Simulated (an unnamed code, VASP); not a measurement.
ZnSe in VASP and in the unnamed code

Contents of INCAR:

```
SYSTEM = ZnSe
PREC = Accurate
ENCUT = 400
EDIFF = 1E-6
ISMEAR = 0
SIGMA = 0.02
LREAL = .FALSE.
LASPH = .TRUE.
NELM = 120
ALGO = Normal
ISIF = 2
LWAVE = .FALSE.
LCHARG = .FALSE.
LDIPOL = .TRUE.
IDIPOL = 3
DIPOL = 0.5 0.5 0.500
GGA = PE
IVDW = 12
NBANDS = 16
GGA_COMPAT = .FALSE.
NELMDL = -8
```

File KPOINTS:

```
regular mesh
0
G
  9 9 1
  0 0 0
```

The input POSCAR:

```
ZnSe
1.0
    4.2030000000      0.0000000000      0.0000000000
   -2.1015000000      3.6399047721      0.0000000000
    0.0000000000      0.0000000000     28.0000000000
Zn Se
1 1
Direct
    0.3333333333      0.6666666667      0.5051071429
    0.6666666667      0.3333333333      0.4948928571
```

Input for the unnamed code:

```yaml
crystal:
  lattice:
    - [4.203, 0.0, 0.0]
    - [-2.1015, 3.6399047721, 0.0]
    - [0.0, 0.0, 28.0]
  atoms:
    - { symbol: Zn, position: [0.3333333333, 0.6666666667, 0.5051071429] }
    - { symbol: Se, position: [0.6666666667, 0.3333333333, 0.4948928571] }
  periodic: [true, true, false]
basis:
  ecutwfc: 420
kpoints:
  mp_grid: { grid: [9, 9, 1] }
hamiltonian:
  xc: pbe
  dispersion: d3bj
scf:
  occupations: { method: gaussian, width: 0.02 }
output:
  forces: true
  stress: true
  eigenvalues: true
  write_density: true
  write_potential: true
  elf: true
  volumetric_format: npy
```

Alike in both runs: task single point; functional PBE; dispersion D3(BJ); k mesh 9 × 9 × 1; occupations gaussian, width 0.02 eV; no spin polarisation.

|  | VASP | unnamed code |
| --- | --- | --- |
| version | VASP 6.6.1 | unnamed code |
| potentials or method | VASP PAW PBE potentials, release 64 (Zn, Se), cutoff 400 eV | scalar-relativistic, plane waves, PAW |
| valence electrons in the cell | 18 | 28 |

|  | VASP | unnamed code | unnamed code less VASP |
| --- | --- | --- | --- |
| gap on the k mesh at the Fermi level (eV) | 1.44 | 1.44 | +0.002 |
| least direct gap on the mesh (eV) | 1.54 | 1.54 | +0.003 |
| rms of the force components (eV/Å) | 0.070 | 0.073 | +0.0028 |

Atom by atom the forces differ by 0.003 eV/Å (rms over components). VASP's potentials hold 18 valence electrons a cell and the unnamed code's 28, so a difference there can come from the potentials and not from the codes. The unnamed code's warnings: xc potential rough in thin density.

Cost of the runs:

|  | VASP | unnamed code |
| --- | --- | --- |
| wall time | not given | 14 s |
| run on | 1 core | 1 thread |
| processor | Intel Xeon 8259CL | Arm Neoverse V1 |
| launch command | `mpirun -np 1 vasp_std > vasp.out` | `dft run input.yaml --threads 1 --pin off --max-ram 3072MiB --backend cpu --events-out ev --progress --plain --runs-dir out` |

Each run was timed once on a host shared with other jobs, which can slow it. A time includes anything else that the run computed. The unnamed code was a development build.
